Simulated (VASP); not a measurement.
# C (Fd-3m) in VASP: a series of runs, part 2 of 2

VASP 6.6.1. Earlier steps stand in the parts before.

## Step 3: Single point, PBE

This run uses another cell than the first one, of 12.54 Å³/atom.

INCAR reads:

```
  PREC = Accurate
  ENCUT = 600
  EDIFF = 1E-6
  ISMEAR = 0
  SIGMA = 0.1
  LREAL = False
  LASPH = True
  NELM = 120
  ALGO = Normal
  ISIF = 2
  LWAVE = False
  LCHARG = False
  GGA = PE
  NBANDS = 21
  GGA_COMPAT = False
```

KPOINTS reads:

```
Automatic mesh
0
Gamma
  10 10 10
```

POSCAR reads:

```
C
1.0
    0.0000000000      3.3503066639      3.3503066639
    3.3503066639      0.0000000000      3.3503066639
    3.3503066639      3.3503066639      0.0000000000
C
6
Direct
    0.1250000000      0.1250000000      0.1250000000
    0.1250000000      0.1250000000      0.6250000000
    0.1250000000      0.6250000000      0.1250000000
    0.6250000000      0.1250000000      0.1250000000
    0.2500000000      0.2500000000      0.2500000000
    0.0000000000      0.0000000000      0.0000000000
```

Potentials or basis: VASP PAW PBE potentials, release 64 (C).

Launch:

```
> cat potpaw_PBE.64/C/POTCAR > POTCAR
> mpirun -np 1 vasp_std > vasp.out
```

OUTCAR:

```text
PREC = Accurate
   ENCUT = 600
   EDIFF = 1E-6
   ISMEAR = 0
   LREAL = False
   LASPH = True
   NELM = 120
   ISIF = 2
   GGA = PE

 ion  position               nearest neighbor table
   1  0.125  0.125  0.125-   5 1.45   6 1.45
   2  0.125  0.125  0.625-   5 1.45   6 1.45
   3  0.125  0.625  0.125-   5 1.45   6 1.45
   4  0.625  0.125  0.125-   5 1.45   6 1.45
   5  0.250  0.250  0.250-   1 1.45   2 1.45   3 1.45   4 1.45
   6  0.000  0.000  0.000-   1 1.45   2 1.45   3 1.45   4 1.45

  LATTYP: Found a face centered cubic cell.
 ALAT       =     6.7006133278

  Lattice vectors:

 A1 = (   0.0000000000,   3.3503066639,   3.3503066639)
 A2 = (   3.3503066639,   0.0000000000,   3.3503066639)
 A3 = (   3.3503066639,   3.3503066639,   0.0000000000)

Analysis of symmetry for initial positions (statically):
=====================================================================
 Subroutine PRICEL returns:
 Original cell was already a primitive cell.

 Routine SETGRP: Setting up the symmetry group for a
 face centered cubic supercell.

 Subroutine GETGRP returns: Found 48 space group operations
 (whereof 24 operations were pure point group operations)
 out of a pool of 48 trial point group operations.

The static configuration has the point symmetry T_d .
 The point group associated with its full space group is O_h .

Analysis of symmetry for dynamics (positions and initial velocities):
=====================================================================
 Subroutine PRICEL returns:
 Original cell was already a primitive cell.

 Routine SETGRP: Setting up the symmetry group for a
 face centered cubic supercell.

 Subroutine GETGRP returns: Found 48 space group operations
 (whereof 24 operations were pure point group operations)
 out of a pool of 48 trial point group operations.

The dynamic configuration has the point symmetry T_d .
 The point group associated with its full space group is O_h .

[... 128 lines left out ...]
  Fermi-wavevector in a.u.,A,eV,Ry     =   1.118710  2.114055 17.027842  1.251511
  Thomas-Fermi vector in A             =   2.255343
   LORBIT       =      0    0 simple, 1 ext, 2 COOP (PROOUT), +10 PAW based schemes
   GGA     = PE    functional components
   LHFCALC =     F    Hartree Fock is set to
   AEXX    =    0.0000 exact exchange contribution
   IVDW    =     0    specifies the selected vdW correction
   LEPSILON=     F    determine dielectric tensor
   LRPA    =     F    only Hartree local field effects (RPA)
 non-spin polarized calculation
 Gauss-broadening in eV      SIGMA  =   0.10
  energy-cutoff  :      600.00
  volume of cell :       75.21
 maximum number of plane-waves:      2565
 NGX is ok and might be reduce to    40

 number of electron      24.0000000 magnetization

 Free energy of the ion-electron system (eV)
  ---------------------------------------------------
  ext. energy  EPLUGINS =         0.00000000
  ---------------------------------------------------
  free energy    TOTEN  =       -39.34623341 eV

  energy without entropy =      -39.32375702  energy(sigma->0) =      -39.33499522

 E-fermi :   1.9380     XC(G=0):  -8.6764

 val. band max:        1.9200866871   @ k =   0.3000   0.1000   0.0000
 cond. band min:       1.9486591054   @ k =  -0.4000   0.3000   0.0000
 fundamental gap:      0.0285724183
 Fermi energy:         1.9380225571

 k-point     1 :       0.0000    0.0000    0.0000
  band No.  band energies     occupation
      1     -17.1229      2.00000
      2     -14.1976      2.00000
      3      -9.8434      2.00000
      4      -9.8434      2.00000
      5      -9.8434      2.00000
      6      -7.2533      2.00000
[... 565 lines left out ...]
     20       9.7483      0.00000
     21      10.8961      0.00000

 [... further k-points ...]

------------------------ aborting loop because EDIFF is reached ----------------------------------------

  FORCE on cell =-STRESS in cart. coord.  units (eV):
  Direction    XX          YY          ZZ          XY          YZ          ZX
  --------------------------------------------------------------------------------------
  -------------------------------------------------------------------------------------
  Total       -0.0416728     -0.0416728     -0.0416728      0.0000000      0.0000000     -0.0000000
  in kB       -0.8877264     -0.8877264     -0.8877264      0.0000000      0.0000000     -0.0000000
  external PRESSURE =      -0.8877264 kB  Pullay stress =       0.0000000 kB

 VOLUME and BASIS-vectors are now :
 -----------------------------------------------------------------------------
  energy-cutoff  :      600.00
  volume of cell :       75.21
      direct lattice vectors                 reciprocal lattice vectors
     0.000000000  3.350306664  3.350306664    -0.149240070  0.149240070  0.149240070
     3.350306664  0.000000000  3.350306664     0.149240070 -0.149240070  0.149240070
     3.350306664  3.350306664  0.000000000     0.149240070  0.149240070 -0.149240070

 POSITION                                       TOTAL-FORCE (eV/Angst)
 -----------------------------------------------------------------------------------
      0.83758      0.83758      0.83758         0.000000     -0.000000     -0.000000
      2.51273      2.51273      0.83758         0.000000     -0.000000     -0.000000
      2.51273      0.83758      2.51273         0.000000     -0.000000     -0.000000
      0.83758      2.51273      2.51273         0.000000     -0.000000     -0.000000
      1.67515      1.67515      1.67515        -0.000000     -0.000000      0.000000
      0.00000      0.00000      0.00000         0.000000      0.000000     -0.000000
 -----------------------------------------------------------------------------------
    total drift:                               -0.000000     -0.000000      0.000000

  FREE ENERGIE OF THE ION-ELECTRON SYSTEM (eV)
  ---------------------------------------------------
  free  energy   TOTEN  =       -39.3462334098 eV

  energy  without entropy=      -39.3237570218  energy(sigma->0) =      -39.33499522
```

OSZICAR:

```text
N       E                     dE             d eps       ncg     rms          rms(c)
DAV:   1     0.909202258346E+02    0.90920E+02   -0.12524E+04  1974   0.114E+03
DAV:   2    -0.331432165950E+02   -0.12406E+03   -0.12021E+03  2737   0.216E+02
DAV:   3    -0.410524562029E+02   -0.79092E+01   -0.77692E+01  2369   0.506E+01
DAV:   4    -0.411902221508E+02   -0.13777E+00   -0.13758E+00  2368   0.780E+00
DAV:   5    -0.411932330452E+02   -0.30109E-02   -0.30105E-02  2680   0.107E+00    0.846E+00
DAV:   6    -0.397158116109E+02    0.14774E+01   -0.12413E+00  2214   0.631E+00    0.479E+00
DAV:   7    -0.393413893142E+02    0.37442E+00   -0.11045E+00  2224   0.591E+00    0.138E+00
DAV:   8    -0.393460905198E+02   -0.47012E-02   -0.75089E-02  2230   0.153E+00    0.221E-01
DAV:   9    -0.393459564736E+02    0.13405E-03   -0.33213E-03  2204   0.361E-01    0.696E-02
DAV:  10    -0.393461933314E+02   -0.23686E-03   -0.69287E-04  2099   0.145E-01    0.325E-02
DAV:  11    -0.393462359436E+02   -0.42612E-04   -0.14140E-04  2356   0.707E-02    0.196E-02
DAV:  12    -0.393462320612E+02    0.38823E-05   -0.57685E-05  2014   0.388E-02    0.340E-03
DAV:  13    -0.393462335097E+02   -0.14485E-05   -0.46387E-06  2140   0.115E-02    0.210E-03
DAV:  14    -0.393462334098E+02    0.99922E-07   -0.57249E-07  1520   0.431E-03
   1 F= -.39346233E+02 E0= -.39334995E+02  d E =-.224764E-01
```

Wall time 85 s (1 thread of Intel Xeon 8481C, shared host); peak memory 0.26 GiB.

What came out:

```
Free energy            : -39.3462 eV
Pressure               : -0.1 GPa
Band gap on the k mesh : zero (bands 12 and 13 overlap by 0.90 eV)
```

Levels at points of the mesh, in eV from the Fermi level:
| k point | band 9 | band 10 | band 11 | band 12 | band 13 | band 14 | band 15 | band 16 |
| --- | --- | --- | --- | --- | --- | --- | --- | --- |
| (0.00, 0.00, 0.00) | -2.14 | -2.14 | 0.37 | 0.37 | 0.37 | 1.77 | 3.34 | 3.34 |
| (0.50, 0.00, 0.00) | -1.54 | -1.54 | -1.38 | -0.41 | -0.41 | 1.75 | 1.75 | 3.37 |
| (0.50, 0.50, 0.00) | -1.89 | -1.89 | -0.66 | -0.66 | 0.04 | 0.04 | 2.40 | 2.40 |

## Step 4: Relaxation of cell and atoms, PBE

This run uses another cell than the first one, of 12.54 Å³/atom.

INCAR reads:

```
ALGO     = Normal         # electronic algorithm
EDIFF    = 1E-7           # SCF threshold, eV
EDIFFG   = -0.01          # ionic threshold
ENCUT    = 600            # plane-wave cutoff, eV
GGA      = PE             # functional
GGA_COMPAT= F            
IBRION   = 2              # ionic algorithm
ISIF     = 3              # what is computed and relaxed
ISMEAR   = 0              # smearing method
LASPH    = T              # aspherical terms in the spheres
LCHARG   = F              # write CHGCAR
LREAL    = F              # projectors in reciprocal space
LWAVE    = F              # write WAVECAR
NELM     = 120            # most SCF steps
NELMIN   = 4            
NSW      = 100            # ionic steps
PREC     = Accurate       # precision mode
SIGMA    = 0.1            # smearing width, eV
```

KPOINTS reads:

```
k-points
0
Gamma
  10 10 10
```

Edit POSCAR of step 3 so:

```diff
@@ -2,5 +2,5 @@
 1.0
-    0.0000000000      3.3503066639      3.3503066639
-    3.3503066639      0.0000000000      3.3503066639
-    3.3503066639      3.3503066639      0.0000000000
+    0.0000000000      3.3505691654      3.3505691654
+    3.3505691654      0.0000000000      3.3505691654
+    3.3505691654      3.3505691654      0.0000000000
 C
```

Potentials or basis: VASP PAW PBE potentials, release 64 (C).

Launch:

```
> cat potpaw_PBE.64/C/POTCAR > POTCAR
> mpirun -np 1 vasp_std > vasp.out
```

OUTCAR:

```text
EDIFF = 1E-7
   EDIFFG = -0.01
   ENCUT = 600
   GGA = PE
   IBRION = 2
   ISIF = 3
   ISMEAR = 0
   LASPH = T
   LREAL = F
   NELM = 120
   NELMIN = 4
   NSW = 100
   PREC = Accurate

 ion  position               nearest neighbor table
   1  0.125  0.125  0.125-   5 1.45   6 1.45
   2  0.125  0.125  0.625-   5 1.45   6 1.45
   3  0.125  0.625  0.125-   5 1.45   6 1.45
   4  0.625  0.125  0.125-   5 1.45   6 1.45
   5  0.250  0.250  0.250-   1 1.45   2 1.45   3 1.45   4 1.45
   6  0.000  0.000  0.000-   1 1.45   2 1.45   3 1.45   4 1.45

  LATTYP: Found a face centered cubic cell.
 ALAT       =     6.7011383308

  Lattice vectors:

 A1 = (   0.0000000000,   3.3505691654,   3.3505691654)
 A2 = (   3.3505691654,   0.0000000000,   3.3505691654)
 A3 = (   3.3505691654,   3.3505691654,   0.0000000000)

Analysis of symmetry for initial positions (statically):
=====================================================================
 Subroutine PRICEL returns:
 Original cell was already a primitive cell.

 Routine SETGRP: Setting up the symmetry group for a
 face centered cubic supercell.
[... 187 lines left out ...]
  band No.  band energies     occupation
      1     -17.1228      2.00000
      2     -14.1979      2.00000
      3      -9.8443      2.00000
      4      -9.8443      2.00000
      5      -9.8443      2.00000
      6      -7.2535      2.00000
[... 433 lines left out ...]
      3     -10.3478      2.00000
      4     -10.3181      2.00000
      5      -8.8004      2.00000
      6      -7.7098      2.00000
[... 8 lines left out ...]
     15       4.2184      0.00000
     16       4.4684      0.00000

 [... further k-points ...]

------------------------ aborting loop because EDIFF is reached ----------------------------------------

  FORCE on cell =-STRESS in cart. coord.  units (eV):
  Direction    XX          YY          ZZ          XY          YZ          ZX
  --------------------------------------------------------------------------------------
  -------------------------------------------------------------------------------------
  Total       -0.0579109     -0.0579109     -0.0579109      0.0000000     -0.0000000      0.0000000
  in kB       -1.2333473     -1.2333473     -1.2333473      0.0000000     -0.0000000      0.0000000
  external PRESSURE =      -1.2333473 kB  Pullay stress =       0.0000000 kB

 VOLUME and BASIS-vectors are now :
 -----------------------------------------------------------------------------
  energy-cutoff  :      600.00
  volume of cell :       75.23
      direct lattice vectors                 reciprocal lattice vectors
     0.000000000  3.350569165  3.350569165    -0.149228377  0.149228377  0.149228377
     3.350569165  0.000000000  3.350569165     0.149228377 -0.149228377  0.149228377
     3.350569165  3.350569165  0.000000000     0.149228377  0.149228377 -0.149228377

 POSITION                                       TOTAL-FORCE (eV/Angst)
 -----------------------------------------------------------------------------------
      0.83764      0.83764      0.83764         0.000000      0.000000      0.000000
      2.51293      2.51293      0.83764         0.000000      0.000000      0.000000
      2.51293      0.83764      2.51293         0.000000      0.000000      0.000000
      0.83764      2.51293      2.51293         0.000000      0.000000      0.000000
      1.67528      1.67528      1.67528         0.000000      0.000000      0.000000
      0.00000      0.00000      0.00000        -0.000000     -0.000000     -0.000000
 -----------------------------------------------------------------------------------
    total drift:                               -0.000000     -0.000000      0.000000

  FREE ENERGIE OF THE ION-ELECTRON SYSTEM (eV)
  ---------------------------------------------------
  free  energy   TOTEN  =       -39.3462484505 eV

  energy  without entropy=      -39.3237682042  energy(sigma->0) =      -39.33500833

 reached required accuracy - stopping structural energy minimisation
```

OSZICAR:

```text
N       E                     dE             d eps       ncg     rms          rms(c)
DAV:   1     0.109668599557E+03    0.10967E+03   -0.12954E+04  1504   0.150E+03
DAV:   2    -0.321900281272E+02   -0.14186E+03   -0.14045E+03  2296   0.263E+02
DAV:   3    -0.410111712489E+02   -0.88211E+01   -0.87118E+01  2016   0.668E+01
DAV:   4    -0.411871777800E+02   -0.17601E+00   -0.17347E+00  2008   0.103E+01
DAV:   5    -0.411915717160E+02   -0.43939E-02   -0.43906E-02  2072   0.153E+00    0.846E+00
DAV:   6    -0.397190373878E+02    0.14725E+01   -0.20025E+00  1520   0.826E+00    0.483E+00
DAV:   7    -0.393435379299E+02    0.37550E+00   -0.15296E+00  1688   0.716E+00    0.136E+00
DAV:   8    -0.393460841953E+02   -0.25463E-02   -0.68114E-02  1776   0.180E+00    0.169E-01
DAV:   9    -0.393459783852E+02    0.10581E-03   -0.53240E-03  2120   0.460E-01    0.721E-02
DAV:  10    -0.393462155321E+02   -0.23715E-03   -0.93704E-04  1984   0.189E-01    0.265E-02
DAV:  11    -0.393462246025E+02   -0.90704E-05   -0.93912E-05  1816   0.600E-02    0.194E-02
DAV:  12    -0.393462475890E+02   -0.22986E-04   -0.47558E-05  1792   0.412E-02    0.359E-03
DAV:  13    -0.393462476669E+02   -0.77860E-07   -0.28286E-06  2304   0.108E-02    0.166E-03
DAV:  14    -0.393462484302E+02   -0.76336E-06   -0.11064E-06  1760   0.591E-03    0.335E-04
DAV:  15    -0.393462484505E+02   -0.20298E-07   -0.48082E-08  1200   0.144E-03
   1 F= -.39346248E+02 E0= -.39335008E+02  d E =-.393462E+02
```

CONTCAR:

```text
C
   1.00000000000000
     0.0000000000000000    3.3505691654000000    3.3505691654000000
     3.3505691654000000    0.0000000000000000    3.3505691654000000
     3.3505691654000000    3.3505691654000000    0.0000000000000000
  C
     6
Direct
     0.1250000000000000    0.1250000000000000    0.1250000000000000
     0.1250000000000000    0.1250000000000000    0.6250000000000000
     0.1250000000000000    0.6250000000000000    0.1250000000000000
     0.6250000000000000    0.1250000000000000    0.1250000000000000
     0.2500000000000000    0.2500000000000000    0.2500000000000000
     0.0000000000000000    0.0000000000000000    0.0000000000000000

  0.00000000E+00  0.00000000E+00  0.00000000E+00
  0.00000000E+00  0.00000000E+00  0.00000000E+00
  0.00000000E+00  0.00000000E+00  0.00000000E+00
  0.00000000E+00  0.00000000E+00  0.00000000E+00
  0.00000000E+00  0.00000000E+00  0.00000000E+00
  0.00000000E+00  0.00000000E+00  0.00000000E+00
```

It took 2.5 min on 1 thread of Intel Xeon (Emerald Rapids), shared host; peak memory 0.24 GiB.

What came out:

- Free energy: -39.3462 eV
- Pressure after relaxing: -0.1 GPa
- Band gap on the k mesh: zero (bands 12 and 13 overlap by 0.90 eV)

Final structure:
```cif
data_structure
_symmetry_space_group_name_H-M 'P 1'
_symmetry_Int_Tables_number 1
_cell_length_a 4.7384
_cell_length_b 4.7384
_cell_length_c 4.7384
_cell_angle_alpha 60.000
_cell_angle_beta 60.000
_cell_angle_gamma 60.000
_cell_volume 75.23
loop_
_atom_site_label
_atom_site_type_symbol
_atom_site_fract_x
_atom_site_fract_y
_atom_site_fract_z
_atom_site_occupancy
C1 C 0.12500 0.12500 0.12500 1
C2 C 0.12500 0.12500 0.62500 1
C3 C 0.12500 0.62500 0.12500 1
C4 C 0.62500 0.12500 0.12500 1
C5 C 0.25000 0.25000 0.25000 1
C6 C 0.00000 0.00000 0.00000 1
```

Caveat: the relaxation stopped at its first step, so nothing moved.

The gap in the log of VASP goes by the Fermi energy; the results here count the filled bands.